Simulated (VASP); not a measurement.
MgAl2P2H2O10, 34 atoms in the cell. The structure is monoclinic, space group P2_1/c (No. 14). Conventional cell: a = 7.180 Å, b = 7.416 Å, c = 7.326 Å, α = 90.00°, β = 120.44°, γ = 90.00°. Within 2.8 Å of Mg (site symmetry -1) lie 6 O at 2.02 to 2.13 Å and 2 H at 2.59 Å and 2 Al at 2.78 Å. Al (site symmetry 1) has 6 O at 1.84 to 2.05 Å and 2 H at 2.34 to 2.45 Å within 2.5 Å. P (site symmetry 1) has 4 O at 1.53 to 1.56 Å within 2.0 Å. Within 2.1 Å of O (site symmetry 1) lie 1 P at 1.56 Å and 1 Al at 1.96 Å and 1 Mg at 2.02 Å. Within 2.1 Å of O (site symmetry 1) lie 1 P at 1.54 Å and 1 Al at 1.84 Å and 1 H at 2.05 Å. O (site symmetry 1) has 1 P at 1.56 Å and 1 Al at 1.95 Å and 1 Mg at 2.13 Å within 2.2 Å. O (site symmetry 1) has 1 P at 1.53 Å and 1 Al at 1.84 Å within 2.0 Å. Within 1.3 Å of O (site symmetry 1) lie 1 H at 0.99 Å. 

| Property | Result |
| --- | --- |
| Program | VASP 6.6.1 |
| Task | single point |
| Functional | PBE |
| Potentials or basis | VASP PAW PBE potentials, release 64 (Mg, Al, P, O, H) |
| Cutoff | 520 eV |
| k mesh | 4 × 4 × 4 |
| Occupations | gaussian, width 0.02 eV |
| Spin | no spin polarisation |
| Dipole correction | no |
| Further INCAR settings | LREAL = Auto; ALGO = Normal; EDIFF = 1e-06; NBANDS = 103 |

Potentials or basis: VASP PAW PBE potentials, release 64 (Mg, Al, P, O, H).

The run is started by

```sh
$ cat potpaw_PBE.64/Mg/POTCAR potpaw_PBE.64/Al/POTCAR potpaw_PBE.64/P/POTCAR potpaw_PBE.64/O/POTCAR potpaw_PBE.64/H/POTCAR > POTCAR
$ mpirun -np 1 vasp_std > vasp.out
```

Hardware: 1 thread of AMD EPYC (Zen 3) (shared host).

**Question.** Estimate the wall time of this run.

**Answer.** Wall time 45 min on 1 thread of AMD EPYC (Zen 3), with other jobs on the host, peak memory 0.79 GiB. Counts: scf iterations 16, k points 30.
